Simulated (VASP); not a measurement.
# AlCo (Pm-3m) in VASP: notebook, part 2 of 3

VASP 6.6.1. Earlier steps stand in the parts before.

## Step 3: Vibrations by perturbation theory, LDA

This run uses another cell than the first one, of 10.90 Å³/atom.

INCAR reads:

```
  PREC = Accurate
  ENCUT = 520
  EDIFF = 1E-8
  ISMEAR = -1
  SIGMA = 0.05
  LREAL = F
  LASPH = T
  NELM = 80
  ALGO = Normal
  ISIF = 2
  LWAVE = F
  LCHARG = F
  IBRION = 8
  NSW = 1
```

KPOINTS reads:

```
Automatic mesh
0
Gamma
  12 12 12
```

POSCAR reads:

```
AlCo
1.0
    2.7939316971      0.0000000000      0.0000000000
    0.0000000000      2.7939316971      0.0000000000
    0.0000000000      0.0000000000      2.7939316971
Al Co
1 1
Direct
    0.0000000000      0.0000000000      0.0000000000
    0.5000000000      0.5000000000      0.5000000000
```

Potentials or basis: VASP PAW LDA potentials, release 64 (Al, Co).

Started as:

```bash
cat potpaw_LDA.64/Al/POTCAR potpaw_LDA.64/Co/POTCAR > POTCAR
mpirun -np 1 vasp_std > vasp.out
```

OUTCAR:

```text
PREC = Accurate
   ENCUT = 520
   EDIFF = 1E-8
   ISMEAR = -1
   LREAL = F
   LASPH = T
   NELM = 80
   ISIF = 2
   IBRION = 8
   NSW = 1

 ion  position               nearest neighbor table
   1  0.000  0.000  0.000-   2 2.42   2 2.42   2 2.42   2 2.42   2 2.42   2 2.42   2 2.42   2 2.42

   2  0.500  0.500  0.500-   1 2.42   1 2.42   1 2.42   1 2.42   1 2.42   1 2.42   1 2.42   1 2.42

  LATTYP: Found a simple cubic cell.
 ALAT       =     2.7939316971

  Lattice vectors:

 A1 = (   2.7939316971,   0.0000000000,   0.0000000000)
 A2 = (   0.0000000000,   2.7939316971,   0.0000000000)
 A3 = (   0.0000000000,   0.0000000000,   2.7939316971)

Analysis of symmetry for initial positions (statically):
=====================================================================
 Subroutine PRICEL returns:
 Original cell was already a primitive cell.

 Routine SETGRP: Setting up the symmetry group for a
 simple cubic supercell.

 Subroutine GETGRP returns: Found 48 space group operations
 (whereof 48 operations were pure point group operations)
 out of a pool of 48 trial point group operations.

The static configuration has the point symmetry O_h .

Analysis of symmetry for dynamics (positions and initial velocities):
=====================================================================
 Subroutine PRICEL returns:
 Original cell was already a primitive cell.

 Routine SETGRP: Setting up the symmetry group for a
 simple cubic supercell.

 Subroutine GETGRP returns: Found 48 space group operations
 (whereof 48 operations were pure point group operations)
 out of a pool of 48 trial point group operations.

The dynamic configuration has the point symmetry O_h .

 Subroutine INISYM returns: Found 48 space group operations
 (whereof 48 operations are pure point group operations),
 and found     1 'primitive' translations

----------------------------------------------------------------------------------------

                                     Primitive cell

  volume of cell :      21.8096

  direct lattice vectors                    reciprocal lattice vectors
     2.793931697  0.000000000  0.000000000     0.357918557  0.000000000  0.000000000
     0.000000000  2.793931697  0.000000000     0.000000000  0.357918557  0.000000000
     0.000000000  0.000000000  2.793931697     0.000000000  0.000000000  0.357918557

  length of vectors
     2.793931697  2.793931697  2.793931697     0.357918557  0.357918557  0.357918557

  position of ions in fractional coordinates (direct lattice)
     0.000000000  0.000000000  0.000000000
     0.500000000  0.500000000  0.500000000

  ion indices of the primitive-cell ions
   primitive index   ion index
                 1           1
[... 136 lines left out ...]
      5      10.2381      2.00000
      6      10.2381      2.00000
      7      17.3655      0.00000
      8      17.3655      0.00000
      9      17.3655      0.00000
     10      20.1878      0.00000
[... 287 lines left out ...]
 k-point    24 :       0.4167    0.3333    0.0000
  band No.  band energies     occupation
      1       4.5699      2.00000
      2       6.7571      2.00000
      3       8.3896      2.00000
      4       8.9638      2.00000
      5       9.4969      2.00000
      6       9.6867      2.00000
      7      11.3327      0.02633
      8      14.7400      0.00000
      9      16.7856      0.00000
     10      23.3039      0.00000

 [... further k-points ...]

------------------------ aborting loop because EDIFF is reached ----------------------------------------

  FORCE on cell =-STRESS in cart. coord.  units (eV):
  Direction    XX          YY          ZZ          XY          YZ          ZX
  --------------------------------------------------------------------------------------
  -------------------------------------------------------------------------------------
  Total        0.0464380      0.0464380      0.0464380     -0.0000000      0.0000000     -0.0000000
  in kB        3.4114315      3.4114315      3.4114315     -0.0000000      0.0000000     -0.0000000
  external PRESSURE =       3.4114315 kB  Pullay stress =       0.0000000 kB

 VOLUME and BASIS-vectors are now :
 -----------------------------------------------------------------------------
  energy-cutoff  :      520.00
  volume of cell :       21.81
      direct lattice vectors                 reciprocal lattice vectors
     2.793931697  0.000000000  0.000000000     0.357918557  0.000000000  0.000000000
     0.000000000  2.793931697  0.000000000     0.000000000  0.357918557  0.000000000
     0.000000000  0.000000000  2.793931697     0.000000000  0.000000000  0.357918557

 POSITION                                       TOTAL-FORCE (eV/Angst)
 -----------------------------------------------------------------------------------
      0.00000      0.00000      0.00000         0.000000      0.000000      0.000000
      1.39697      1.39697      1.39697         0.000000      0.000000      0.000000
 -----------------------------------------------------------------------------------
    total drift:                                0.000000     -0.000000     -0.000000

  FREE ENERGIE OF THE ION-ELECTRON SYSTEM (eV)
  ---------------------------------------------------
  free  energy   TOTEN  =       -13.7124165670 eV

  energy  without entropy=      -13.7057295497  energy(sigma->0) =      -13.70907306

[... ionic steps 2 to 3 ...]

--------------------------------------- Ionic step        4  -------------------------------------------

------------------------ aborting loop because EDIFF is reached ----------------------------------------

[... ionic steps 5 to 6 ...]

--------------------------------------- Ionic step        7  -------------------------------------------

 Free energy of the ion-electron system (eV)
  ---------------------------------------------------
  ---------------------------------------------------
  free energy    TOTEN  =        -0.16949126 eV

  energy without entropy =       -0.16949126

------------------------ aborting loop because EDIFF is reached ----------------------------------------

 INTERNAL STRAIN TENSOR  FOR ION    2  DIRECTION 1   (eV/Angst):
 -----------------------------------------------------------------------------
     0.02939  0.00000  0.00000
     0.00000  0.01112  0.00000
    -0.00000  0.00000  0.01112

 INTERNAL STRAIN TENSOR FOR ION    2 for displacements in x,y,z  (eV/Angst):
          X           Y           Z          XY          YZ          ZX
  --------------------------------------------------------------------------------
  x     0.00000     0.00000     0.00000     0.00000     0.00000     0.00000
  y     0.00000     0.00000     0.00000     0.00000     0.00000     0.00000
  z     0.00000     0.00000     0.00000     0.00000     0.00000     0.00000

 SECOND DERIVATIVES (NOT SYMMETRIZED)
 ------------------------------------
               1X          1Y          1Z          2X          2Y          2Z
  1X    -8.224382   -0.000000    0.000000    8.224382    0.000000    0.000000
  1Y    -0.000000   -8.224382    0.000000    0.000000    8.224382   -0.000000
  1Z     0.000000    0.000000   -8.224382   -0.000000   -0.000000    8.224382
  2X     8.231940   -0.000000    0.000000   -8.231940    0.000000   -0.000000
  2Y     0.000000    8.231940    0.000000   -0.000000   -8.231940   -0.000000
  2Z    -0.000000    0.000000    8.231940    0.000000   -0.000000   -8.231940

 Eigenvectors and eigenvalues of the dynamical matrix
 ----------------------------------------------------

   1 f  =   10.422903 THz    65.489033 2PiTHz  347.670630 cm-1    43.105645 meV
             X         Y         Z           dx          dy          dz
      0.000000  0.000000  0.000000     0.828104    0.000000   -0.000000
      1.396966  1.396966  1.396966    -0.560575    0.000000    0.000000
[... 21 lines left out ...]
   6 f/i=    0.002222 THz     0.013961 2PiTHz    0.074117 cm-1     0.009189 meV
             X         Y         Z           dx          dy          dz
      0.000000  0.000000  0.000000     0.147375    0.412675   -0.349606
      1.396966  1.396966  1.396966     0.217708    0.609620   -0.516452

--------------------------------------------------------------------------------------------------------

 ELASTIC MODULI CONTR FROM IONIC RELAXATION (kBar)
 Direction    XX          YY          ZZ          XY          YZ          ZX
 --------------------------------------------------------------------------------
 XX           0.0000      0.0000      0.0000      0.0000      0.0000      0.0000
 YY           0.0000      0.0000      0.0000      0.0000      0.0000      0.0000
 ZZ           0.0000      0.0000      0.0000      0.0000      0.0000      0.0000
 XY           0.0000      0.0000      0.0000      0.0000      0.0000      0.0000
 YZ           0.0000      0.0000      0.0000      0.0000      0.0000      0.0000
 ZX           0.0000      0.0000      0.0000      0.0000      0.0000      0.0000
 --------------------------------------------------------------------------------
```

OSZICAR:

```text
N       E                     dE             d eps       ncg     rms          rms(c)
DAV:   1     0.348929744770E+02    0.34893E+02   -0.56135E+03  1688   0.130E+03
DAV:   2    -0.140048721554E+02   -0.48898E+02   -0.46096E+02  1680   0.193E+02
[... 39 lines left out ...]
RMM:   6    -0.169517580907E+00    0.83966E-05   -0.76452E-07  5300   0.135E-02    0.370E-03
RMM:   7    -0.169494589042E+00    0.22992E-04   -0.16630E-07  6317   0.450E-03    0.402E-04
RMM:   8    -0.169491614497E+00    0.29745E-05   -0.12290E-08  6382   0.119E-03    0.996E-05
RMM:   9    -0.169491241785E+00    0.37271E-06   -0.20563E-09  6448   0.410E-04    0.497E-05
RMM:  10    -0.169491253839E+00   -0.12054E-07   -0.64648E-10  5735   0.174E-04    0.163E-05
RMM:  11    -0.169491260951E+00   -0.71111E-08   -0.86454E-11  6655   0.690E-05    0.250E-06
 Linear response finished
```

stdout:

```text
POSCAR found type information on POSCAR AlCo
 POSCAR found :  2 types and       2 ions
 scaLAPACK will be used
 LDA part: xc-table for (Slater(with rela. corr.)+CA(PZ))
 , standard interpolation
 POSCAR, INCAR and KPOINTS ok, starting setup
 FFT: planning ... GRIDC
 FFT: planning ... GRID_SOFT
 FFT: planning ... GRID
 WAVECAR not read
 entering main loop
 Linear response reoptimize wavefunctions to high precision
 Linear response DOF=           2
 Linear response progress:
 first order change of Fermi-energy   0.12784E-04
 force on displaced ion       1 direction 1 :  -8.224   0.000  -0.000
 Linear response progress:
 first order change of Fermi-energy   0.30755E-02
 force on displaced ion       2 direction 1 :  -8.232  -0.000  -0.000
 Linear response finished
```

Wall time 79 s (1 thread of Intel Xeon Platinum 8488C (Sapphire Rapids), shared host); peak memory 0.24 GiB.

Results:

```yaml
Highest_phonon_frequency_at_Γ: 348 cm⁻¹
```

Phonon frequencies in cm⁻¹ (negative: imaginary):
```tsv
q point	frequencies
(0.000, 0.000, 0.000)	0 0 0 348 348 348
```

Caveat: the run has no spin polarisation.

## Step 4: Vibrations by perturbation theory, LDA

This run uses another cell than the first one, of 10.90 Å³/atom.

INCAR reads:

```
SYSTEM = AlCo
PREC     = Accurate       ! precision mode
ENCUT    = 520            ! plane-wave cutoff, eV
EDIFF    = 1E-8           ! SCF threshold, eV
ISMEAR   = -1             ! smearing method
SIGMA    = 0.05           ! smearing width, eV
LREAL    = .FALSE.        ! projectors in reciprocal space
LASPH    = .TRUE.         ! aspherical terms in the spheres
NELM     = 80             ! most SCF steps
ALGO     = Normal         ! electronic algorithm
ISIF     = 2              ! what is computed and relaxed
LWAVE    = .FALSE.        ! write WAVECAR
LCHARG   = .FALSE.        ! write CHGCAR
NBANDS   = 13             ! bands
IBRION   = 8              ! ionic algorithm
NSW      = 1              ! ionic steps
```

KPOINTS reads:

```
regular mesh
0
G
  12 12 12
  0 0 0
```

POSCAR is that of step 3.

Potentials or basis: VASP PAW LDA potentials, release 64 (Al, Co).

Started as:

```bash
cat potpaw_LDA.64/Al/POTCAR potpaw_LDA.64/Co/POTCAR > POTCAR
mpirun -np 1 vasp_std > vasp.out
```

OUTCAR:

```text
SYSTEM = AlCo
   PREC = Accurate
   ENCUT = 520
   EDIFF = 1E-8
   ISMEAR = -1
   LREAL = .FALSE.
   LASPH = .TRUE.
   NELM = 80
   ISIF = 2
   IBRION = 8
   NSW = 1

 ion  position               nearest neighbor table
   1  0.000  0.000  0.000-   2 2.42   2 2.42   2 2.42   2 2.42   2 2.42   2 2.42   2 2.42   2 2.42

   2  0.500  0.500  0.500-   1 2.42   1 2.42   1 2.42   1 2.42   1 2.42   1 2.42   1 2.42   1 2.42

  LATTYP: Found a simple cubic cell.
 ALAT       =     2.7939316971

[... 641 lines left out ...]
               1X          1Y          1Z          2X          2Y          2Z
  1X    -8.224589    0.000000    0.000000    8.224589   -0.000000   -0.000000
  1Y     0.000000   -8.224589    0.000000   -0.000000    8.224589   -0.000000
  1Z    -0.000000   -0.000000   -8.224589    0.000000    0.000000    8.224589
  2X     8.232151   -0.000000   -0.000000   -8.232151    0.000000    0.000000
  2Y    -0.000000    8.232151   -0.000000    0.000000   -8.232151    0.000000
  2Z    -0.000000   -0.000000    8.232151    0.000000    0.000000   -8.232151

 Eigenvectors and eigenvalues of the dynamical matrix
 ----------------------------------------------------

   1 f  =   10.423035 THz    65.489862 2PiTHz  347.675033 cm-1    43.106191 meV
             X         Y         Z           dx          dy          dz
      0.000000  0.000000  0.000000    -0.828103   -0.000000   -0.000000
      1.396966  1.396966  1.396966     0.560575    0.000000    0.000000
[... 21 lines left out ...]
   6 f/i=    0.002223 THz     0.013969 2PiTHz    0.074160 cm-1     0.009195 meV
             X         Y         Z           dx          dy          dz
      0.000000  0.000000  0.000000    -0.000000   -0.189751   -0.527484
      1.396966  1.396966  1.396966    -0.000000   -0.280308   -0.779219

--------------------------------------------------------------------------------------------------------

 ELASTIC MODULI CONTR FROM IONIC RELAXATION (kBar)
 Direction    XX          YY          ZZ          XY          YZ          ZX
 --------------------------------------------------------------------------------
 XX           0.0000      0.0000      0.0000      0.0000      0.0000      0.0000
 YY           0.0000      0.0000      0.0000      0.0000      0.0000      0.0000
 ZZ           0.0000      0.0000      0.0000      0.0000      0.0000      0.0000
 XY           0.0000      0.0000      0.0000      0.0000      0.0000      0.0000
 YZ           0.0000      0.0000      0.0000      0.0000      0.0000      0.0000
 ZX           0.0000      0.0000      0.0000      0.0000      0.0000      0.0000
 --------------------------------------------------------------------------------
```

Wall time 1.7 min (1 thread of Intel Xeon Platinum 8488C (Sapphire Rapids), shared host); peak memory 0.26 GiB.

What came out:

* Highest phonon frequency at Γ: 348 cm⁻¹

Phonon frequencies in cm⁻¹ (negative: imaginary):
```
              q point        frequencies
(0.000, 0.000, 0.000)  0 0 0 348 348 348
```

Caveat: the run has no spin polarisation.

[end of part 2 of 3]
